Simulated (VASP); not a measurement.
Write the native input for VASP 6.6.1 that does the following.

```
Task                   : relaxation of cell and atoms
Functional             : PBE
Potentials or basis    : VASP PAW PBE potentials, release 64 (Y_sv, C, F)
Cutoff                 : 600 eV
k mesh                 : 9 × 9 × 4
Occupations            : gaussian, width 0.02 eV
Spin                   : no spin polarisation
Dipole correction      : no
Further INCAR settings : ALGO = Normal; EDIFF = 1e-07; IBRION = 2; EDIFFG = -0.005; NSW = 100; ISIF = 3
```

The structure of Y2CF2 lies in POSCAR:

```
Y2CF2
1.0
    3.6651000000      0.0000000000      0.0000000000
   -1.8325500000      3.1740697100      0.0000000000
    0.0000000000      0.0000000000      6.2969700000
Y C F
2 1 2
Direct
    0.3333333300      0.6666666700      0.2145000000
    0.6666666700      0.3333333300      0.7855000000
    0.0000000000      0.0000000000      0.0000000000
    0.3333333300      0.6666666700      0.6031000000
    0.6666666700      0.3333333300      0.3969000000
```

One way to write it, as run:

INCAR

```
PREC     = Accurate       # precision mode
ENCUT    = 600            # plane-wave cutoff, eV
EDIFF    = 1E-7           # SCF threshold, eV
ISMEAR   = 0              # smearing method
SIGMA    = 0.02           # smearing width, eV
LREAL    = F              # projectors in reciprocal space
LASPH    = T              # aspherical terms in the spheres
NELM     = 100            # most SCF steps
ALGO     = Normal         # electronic algorithm
ISIF     = 3              # what is computed and relaxed
LWAVE    = F              # write WAVECAR
LCHARG   = F              # write CHGCAR
GGA      = PE             # functional
IBRION   = 2              # ionic algorithm
NSW      = 100            # ionic steps
EDIFFG   = -0.005         # ionic threshold
```

KPOINTS

```
Automatic mesh
0
Gamma
  9 9 4
```

Potentials or basis: VASP PAW PBE potentials, release 64 (Y_sv, C, F).

The run is started by

```sh
$ cat potpaw_PBE.64/Y_sv/POTCAR potpaw_PBE.64/C/POTCAR potpaw_PBE.64/F/POTCAR > POTCAR
$ mpirun -np 1 vasp_std > vasp.out
```

Results of the run:

The relaxed volume is 14.99 Å³/atom, the relaxed cell is a = 3.658 Å, b = 3.658 Å, c = 6.469 Å, α = 90.00°, β = 90.00°, γ = 120.00° and the space group after relaxing (to 0.1 Å) is P-3m1 (No. 164). The energy gained by relaxing is 10.7 meV/atom and the ionic steps are 11. The pressure after relaxing is 0.0 GPa, the largest force after relaxing is 0.003 eV/Å and the band gap on the k mesh is 1.18 eV (least direct gap 1.33 eV).

Wall time 13 min on 1 thread of Intel(R) Xeon(R) Processor (Emerald Rapids), on a shared host, peak memory 0.28 GiB.
